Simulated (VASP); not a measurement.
Wanted: the native input for a VASP 6.6.1 run.

```
Task                   : single point
Functional             : PBE
Dispersion             : D4
Potentials or basis    : VASP PAW PBE potentials, release 64 (Sn_d, Te)
Cutoff                 : 500 eV
k mesh                 : 5 × 5 × 5
Occupations            : methfessel-paxton, width 0.01 eV
Spin                   : no spin polarisation
Dipole correction      : no
Further INCAR settings : ALGO = Normal; EDIFF = 1e-06; NBANDS = 17
```

The structure of SnTe lies in POSCAR:

```
SnTe
1.0
    0.0000000000      3.1508500000      3.1508500000
    3.1508500000      0.0000000000      3.1508500000
    3.1508500000      3.1508500000      0.0000000000
Sn Te
1 1
Direct
    0.0000000000      0.0000000000      0.0000000000
    0.5000000000      0.5000000000      0.5000000000
```

The input as run:

INCAR

```
SYSTEM = SnTe
ALGO = Normal
EDIFF = 1E-6
ENCUT = 500
GGA = PE
GGA_COMPAT = .False.
ISIF = 2
ISMEAR = 1
IVDW = 13
LASPH = .True.
LCHARG = .True.
LELF = .True.
LREAL = .False.
LVHAR = .True.
LWAVE = .False.
NBANDS = 17
NELM = 120
PREC = Accurate
SIGMA = 0.01
```

KPOINTS

```
k-points
0
Gamma
  5 5 5
  0 0 0
```

Potentials or basis: VASP PAW PBE potentials, release 64 (Sn_d, Te).

Command:

```sh
$ cat potpaw_PBE.64/Sn_d/POTCAR potpaw_PBE.64/Te/POTCAR > POTCAR
$ mpirun -np 1 vasp_std > vasp.out
```

It gave:

```yaml
Pressure: 0.0 GPa
Dispersion_energy_per_atom: -0.440 eV
```

Wall time 12 s on 1 thread of Intel(R) Xeon(R) 6975P-C (Granite Rapids), with other jobs on the host, peak memory 0.17 GiB.
